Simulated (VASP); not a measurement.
Runs of VASP 6.6.1 on K. The structure is that of space group Im-3m (No. 229), or close to it. The cells are those of the table. 

```tsv
task	cell	smearing	gap on the mesh (eV)	pressure (GPa)	relaxed volume (Å³/atom)
single point	a = 4.374 Å, angles 109.5°, 1 atom	fermi-dirac 0.15 eV	none	0.0	-
relaxation of cell and atoms	relaxed from a = 4.374 Å, angles 109.5°, 1 atom	gaussian 0.1 eV	none	0.0	(a)
single point	a = 4.374 Å, angles 109.5°, 1 atom	gaussian 0.1 eV	none	0.0	-
relaxation of cell and atoms	relaxed from a = 4.535 Å, angles 109.5°, 1 atom	gaussian 0.1 eV	none	0.0	64.03
```

Alike in all rows: level LDA; potentials or basis VASP PAW LDA potentials, release 64 (K_sv); no spin polarisation; k mesh 10 × 10 × 10; cutoff (eV) 500.

**Question.** Estimate the missing entries.

**Answer.** (a) 64.12.

A gap of «none» marks levels without a gap at the run's occupations.

Wall times: LDA single point (2 runs), 11 to 15 s each; LDA cell relaxation (2 runs), 20 to 74 s each. They ran on one MPI rank of Intel Xeon (Emerald Rapids) or Intel Xeon 8481C. Each time covers all that its run computed. The hosts were shared with other jobs.
